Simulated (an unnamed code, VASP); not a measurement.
**In3Sb2As: VASP beside the unnamed code**

```
In Sb As
1.0
     3.03674    0.00000    0.00000
     0.00000   18.15664    0.00000
     0.00000    0.00000    3.04531
In Sb As
3 2 1
Direct
  0.00000 0.00000 0.87062
  0.00000 0.34447 0.93573
  0.00000 0.65553 0.93573
  0.00000 0.17125 0.87472
  0.00000 0.82875 0.87472
  0.00000 0.50000 0.75848
```

Alike in both runs: functional PBE; k mesh 12 × 2 × 12; occupations gaussian, width 0.1 eV; no spin polarisation.

The unnamed code relaxed the structure, and its values are those at the end. VASP's run is a single point on that final structure, the one shown.

|  | VASP | unnamed code |
| --- | --- | --- |
| version | VASP 6.6.1 | unnamed code |
| potentials or method | VASP PAW PBE potentials, release 64 (In_d, Sb, As) | scalar-relativistic, plane waves, PAW |
| plane-wave cutoff (eV) | 520 | 420 |
| valence electrons in the cell | 54 | 84 |

```csv
,VASP,unnamed code,unnamed code less VASP
gap on the k mesh at the Fermi level (eV),none,none,-
pressure (GPa),0.0,0.0,+0.01
```

A gap of «none» marks a metal or a gap that the smearing closes. VASP's potentials hold 54 valence electrons a cell and the unnamed code's 84, so a difference there can come from the potentials and not from the codes.

Neither program's run includes spin-orbit coupling.

Run times:

|  | VASP | unnamed code |
| --- | --- | --- |
| wall time | not given | 20 min |
| run on | 1 core | 1 thread |
| processor | Intel Xeon 6975P-C (Granite Rapids) | Arm Neoverse V1 |
| launch command | `mpirun -np 1 vasp_std > vasp.out` | `dft run input.yaml --threads 1 --pin off --max-ram 2560MiB --backend cpu --events-out ev --progress --plain --runs-dir out` |

Each run was timed once on a shared host, so it is rough. The unnamed code's time covers its whole relaxation, of 9 steps. The unnamed code was a development build. These times show the scale of the cost.
